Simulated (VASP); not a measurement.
**Ir: elastic constants with LDA**

Crystal: Ir.

```
CELL_PARAMETERS angstrom
2.69613 0.00000 0.00000
-1.34806 2.33491 0.00000
0.00000 0.00000 4.37088
ATOMIC_POSITIONS crystal
Ir 0.66667 0.33333 0.75000
Ir 0.33333 0.66667 0.25000
```

This isn't the form of Ir at room conditions, which is fcc.

```yaml
Program: VASP 6.6.1
Task: elastic constants
Functional: LDA
Potentials_or_basis: VASP PAW LDA potentials, release 64 (Ir)
Cutoff: 600 eV
k_mesh: 18 × 18 × 10
Occupations: fermi-dirac, width 0.15 eV
Spin: no spin polarisation
Dipole_correction: no
Ions_in_elastic_constants: relaxed
Further_INCAR_settings: ALGO = Fast; EDIFF = 1e-08; NBANDS = 16; IBRION = 6; POTIM = 0.015; NSW = 1; ISIF = 3
```

The voigt bulk modulus is 436 GPa and the highest phonon frequency at Γ is 216 cm⁻¹.

Phonon frequencies in cm⁻¹ (negative: imaginary):
```
              q point        frequencies
(0.000, 0.000, 0.000)  0 0 0 127 127 216
```

Elastic tensor in Voigt notation (GPa, in the Cartesian axes of the cell as first typed):
```
731 266 299   0   0   0
266 731 299   0   0   0
299 299 730   0   0   0
  0   0   0 112   0   0
  0   0   0   0 112   0
  0   0   0   0   0 233
```

Clamped-ion elastic tensor (GPa):
```
735 262 299   0   0   0
262 735 299   0   0   0
299 299 730   0   0   0
  0   0   0 112   0   0
  0   0   0   0 112   0
  0   0   0   0   0 237
```

Run time: 81 min on 1 thread of Oxide Virtual Turin-like Processor, on a shared host, peak memory 0.82 GiB.

Note on the elastic constants: the cell is under a pressure of 7.8 GPa, the mean of the first three numbers on OUTCAR's first "in kB" line. By convention, VASP's IBRION = 6 tables give the curvature of the energy in logarithmic strain, while the moduli and stability follow from the slopes of stress against strain. In a stressed cell the two differ by the pressure in the nine constants of the upper-left block (C11, C12, …, C33). So 7.8 GPa was added to those nine, and the others, such as C44, are unchanged. That makes C11 731 GPa in place of 723, and the Voigt bulk modulus 436 GPa in place of 428.

Caveat: the cell is under stress, which shifts elastic constants.
